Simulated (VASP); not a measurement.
**As3Se2: single point with PBE**

Crystal: As3Se2.

```
As Se
1.0
     3.66894    0.00000    0.00000
    -1.83447    3.17740    0.00000
     0.00000    0.00000   10.84240
As Se
3 2
Direct
  0.66667 0.33333 0.43697
  0.33333 0.66667 0.56303
  0.00000 0.00000 0.00000
  0.33333 0.66667 0.14482
  0.66667 0.33333 0.85518
```

```json
{
 "Program": "VASP 6.6.1",
 "Task": "single point",
 "Functional": "PBE",
 "Potentials or basis": "VASP PAW PBE potentials, release 64 (As, Se)",
 "Cutoff": "500 eV",
 "k mesh": "5 × 5 × 2",
 "Occupations": "gaussian, width 0.2 eV",
 "Spin": "no spin polarisation"
}
```

```json
{
 "Pressure": "0.3 GPa",
 "Largest force": "0.039 eV/Å",
 "Band gap on the k mesh": "zero (an odd number of electrons rules out a gap without spin polarisation)"
}
```

Forces in eV/Å, atoms in the order of the input:
```
As   0.000  0.000 -0.036
As   0.000  0.000  0.036
As   0.000  0.000  0.000
Se   0.000  0.000  0.039
Se   0.000  0.000 -0.039
```

Stress tensor (GPa, compression positive):
```
0.23 0.00 0.00
0.00 0.23 0.00
0.00 0.00 0.39
```

Levels at points of the mesh, in eV from the Fermi level:
```
           k point  band 9  band 10  band 11  band 12  band 13  band 14  band 15  band 16  band 17  band 18
(0.00, 0.00, 0.00)   -1.48    -0.65    -0.65    -0.48    -0.48     0.71     1.27     2.00     2.37     2.37
(0.00, 0.00, 0.50)   -0.60    -0.60    -0.55    -0.54    -0.54     0.01     1.57     1.99     2.39     2.39
```

It took 28 s on 1 thread of Intel Xeon 8481C, with other jobs on the host, peak memory 0.24 GiB.

Caveat: the k points lie up to 0.40 Å⁻¹ apart, too coarse for converged energies and pressures of a metal; this functional lacks dispersion, which binds layers or chains, so the pressure and a relaxed spacing across them are unreliable; an odd number of electrons without spin polarisation forces a metal; a magnetic or distorted state may lie lower.
